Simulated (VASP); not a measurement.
Set up this calculation in VASP 6.6.1, as the native input.

```yaml
Task: single point
Functional: PBE
Potentials_or_basis: VASP PAW PBE potentials, release 64 (Ta_pv, N)
Cutoff: 520 eV
k_mesh: 18 × 18 × 14
Occupations: fermi-dirac, width 0.15 eV
Spin: no spin polarisation
Dipole_correction: no
Further_INCAR_settings: ALGO = Normal; EDIFF = 1e-06; NBANDS = 15
```

The structure of TaN lies in POSCAR:

```
TaN
1.0
    2.9504707845      0.0000000000      0.0000000000
   -1.4752353923      2.5551826525      0.0000000000
    0.0000000000      0.0000000000      2.8973536948
Ta N
1 1
Direct
    0.3333333333      0.6666666667      0.5000000000
    0.0000000000      0.0000000000      0.0000000000
```

The input as run:

INCAR

```
SYSTEM = TaN
PREC = Accurate ; ENCUT = 520
EDIFF = 1E-6 ; ISMEAR = -1
SIGMA = 0.15 ; LREAL = .FALSE.
LASPH = .TRUE. ; NELM = 100
ALGO = Normal ; ISIF = 2
LWAVE = .FALSE. ; LCHARG = .TRUE.
GGA = PE ; LELF = .TRUE.
LVHAR = .TRUE. ; NBANDS = 15
```

KPOINTS

```
Automatic mesh
0
G
  18 18 14
  0 0 0
```

Potentials or basis: VASP PAW PBE potentials, release 64 (Ta_pv, N).

The run is started by

```console
$ cat potpaw_PBE.64/Ta_pv/POTCAR potpaw_PBE.64/N/POTCAR > POTCAR
$ mpirun -np 1 vasp_std > vasp.out
```

Results of the run:

The pressure is 0.7 GPa. The band gap on the k mesh is zero (bands 8 and 9 overlap by 0.30 eV).

Caveat: spin-orbit coupling is left out, which moves the levels of the heavy elements.

Wall time 3.2 min on 1 thread of AMD EPYC 7R43 64-Core Processor (Zen 3), on a shared host, peak memory 0.18 GiB.
